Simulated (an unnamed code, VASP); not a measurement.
CaF2 in VASP and in the unnamed code

File INCAR:

```
ALGO = Normal ; EDIFF = 1E-6
ENCUT = 600 ; GGA = PS
GGA_COMPAT = False ; ISIF = 2
ISMEAR = 0 ; LASPH = True
LCHARG = False ; LREAL = False
LWAVE = False ; NBANDS = 60
NELM = 120 ; PREC = Accurate
SIGMA = 0.05
```

Contents of KPOINTS:

```
k-points
0
Gamma
  4 4 4
```

File POSCAR:

```
CaF2
1.0
    5.4207639070      0.0000000000      0.0000000000
    0.0000000000     -5.4207639070      0.0000000000
    0.0000000000      0.0000000000     -5.4207639070
Ca F
4 8
Direct
    0.0000000000      0.0000000000      0.0000000000
    0.5000000000      0.5000000000      0.0000000000
    0.5000000000      0.0000000000      0.5000000000
    0.0000000000      0.5000000000      0.5000000000
    0.2910898980      0.2089101020      0.2500000000
    0.7500000000      0.7500000000      0.2500000000
    0.7500000000      0.2500000000      0.7500000000
    0.2500000000      0.7500000000      0.7500000000
    0.7500000000      0.7500000000      0.7500000000
    0.2500000000      0.2500000000      0.7500000000
    0.2500000000      0.7500000000      0.2500000000
    0.7500000000      0.2500000000      0.2500000000
```

Input for the unnamed code:

```yaml
crystal:
  lattice:
    - [5.420763907, 0.0, 0.0]
    - [0.0, -5.420763907, 0.0]
    - [0.0, 0.0, -5.420763907]
  atoms:
    - { symbol: Ca, position: [0.0, 0.0, 0.0] }
    - { symbol: Ca, position: [0.5, 0.5, 0.0] }
    - { symbol: Ca, position: [0.5, 0.0, 0.5] }
    - { symbol: Ca, position: [0.0, 0.5, 0.5] }
    - { symbol: F, position: [0.291089898, 0.208910102, 0.25] }
    - { symbol: F, position: [0.75, 0.75, 0.25] }
    - { symbol: F, position: [0.75, 0.25, 0.75] }
    - { symbol: F, position: [0.25, 0.75, 0.75] }
    - { symbol: F, position: [0.75, 0.75, 0.75] }
    - { symbol: F, position: [0.25, 0.25, 0.75] }
    - { symbol: F, position: [0.25, 0.75, 0.25] }
    - { symbol: F, position: [0.75, 0.25, 0.25] }
basis:
  ecutwfc: 420
kpoints:
  mp_grid: { grid: [4, 4, 4] }
hamiltonian:
  xc: pbesol
scf:
  occupations: { method: gaussian, width: 0.05 }
output:
  forces: true
  stress: true
  eigenvalues: true
  write_density: true
  write_potential: true
  elf: true
  volumetric_format: npy
```

Alike in both runs: task single point; functional PBEsol; k mesh 4 × 4 × 4; occupations gaussian, width 0.05 eV; no spin polarisation.

|  | VASP | unnamed code |
| --- | --- | --- |
| version | VASP 6.6.1 | unnamed code |
| potentials or method | VASP PAW PBE potentials, release 64 (Ca_sv, F), cutoff 600 eV | scalar-relativistic, plane waves, PAW |
| valence electrons in the cell | 96 | 96 |

```csv
,VASP,unnamed code,unnamed code less VASP
gap on the k mesh at the Fermi level (eV),7.13,7.15,+0.022
least direct gap on the mesh (eV),7.13,7.15,+0.022
pressure (GPa),1.0,0.7,-0.26
"traceless stress, the component that is largest in VASP (GPa)",-0.82,-0.76,+0.059
rms of the force components (eV/Å),0.404,0.393,-0.0109
```

VASP's potentials were made for PBE, not for PBEsol. Atom by atom the forces differ by 0.013 eV/Å (rms over components). With one functional, cell and mesh, what is left measures potentials, basis and numerics.

Cost of the runs:

- unnamed code: 6.5 s of wall time on 1 thread of an AMD EPYC 9R45 (Zen 5), started by `dft run input.yaml --threads 1 --pin off --max-ram 2560MiB --backend cpu --events-out ev --progress --plain --runs-dir out`.

Each time is that of a single run on a shared host, so it is rough. A run may also have computed things that aren't shown. The unnamed code was a development build.
